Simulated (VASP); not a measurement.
**Cr: relaxation of shape and atoms at fixed volume with PBE**

Crystal: Cr.

```xyz
2
Lattice="2.1892 0.0000 0.0000 -1.0946 1.8959 0.0000 0.0000 0.0000 3.9084" Properties=species:S:1:pos:R:3 pbc="T T T"
Cr    0.0000    1.2639    0.9771
Cr    1.0946    0.6320    2.9313
```

```json
{
 "Program": "VASP 6.6.1",
 "Task": "relaxation of shape and atoms at fixed volume",
 "Functional": "PBE",
 "Potentials or basis": "VASP PAW PBE potentials, release 64 (Cr_pv)",
 "Cutoff": "600 eV",
 "k mesh": "17 × 17 × 9",
 "Occupations": "fermi-dirac, width 0.1 eV",
 "Spin": "no spin polarisation",
 "Dipole correction": "no",
 "Further INCAR settings": "ALGO = Normal; EDIFF = 1e-06; IBRION = 2; EDIFFG = -0.005; NSW = 50; ISIF = 4"
}
```

| Quantity | Value |
| --- | --- |
| Energy gained by relaxing | 10.8 meV/atom |
| Ionic steps | 4 |
| Pressure after relaxing | 196.1 GPa |
| Band gap on the k mesh | zero (band 12 reaches 18.31 eV, above the bottom of band 13 at 15.85 eV) |

Stress tensor (GPa, compression positive):
```
196.10   0.00   0.00
  0.00 196.10   0.00
  0.00   0.00 195.97
```

The path:
```tsv
step	energy change (eV)	largest force (eV/Å)	pressure (GPa)	volume (Å³)
1	0.0000	0.0000	197.48	16.22
2	-0.0170	0.0000	195.26	16.22
3	-0.0216	0.0000	196.06	16.22
4	-0.0216	0.0000	196.06	16.22
```

Final structure:
```
Cr
1.0
     2.21319    0.00000    0.00000
    -1.10659    1.91668    0.00000
     0.00000    0.00000    3.82414
Cr
2
Direct
  0.33333 0.66667 0.25000
  0.66667 0.33333 0.75000
```

Levels at points of the mesh, in eV from the Fermi level:
```
           k point  band 8  band 9  band 10  band 11  band 12  band 13  band 14  band 15  band 16
(0.00, 0.00, 0.00)   -5.70   -1.77    -0.88    -0.88    -0.19    -0.19     1.35     1.35     1.40
```

Run time: 63 s on 1 thread of Intel(R) Xeon(R) Platinum 8559C (Emerald Rapids) (shared host), peak memory 0.16 GiB.

Caveat: the run has no spin polarisation. Spin polarisation is off, so any magnetic state and its effect on volume and gap are missing.
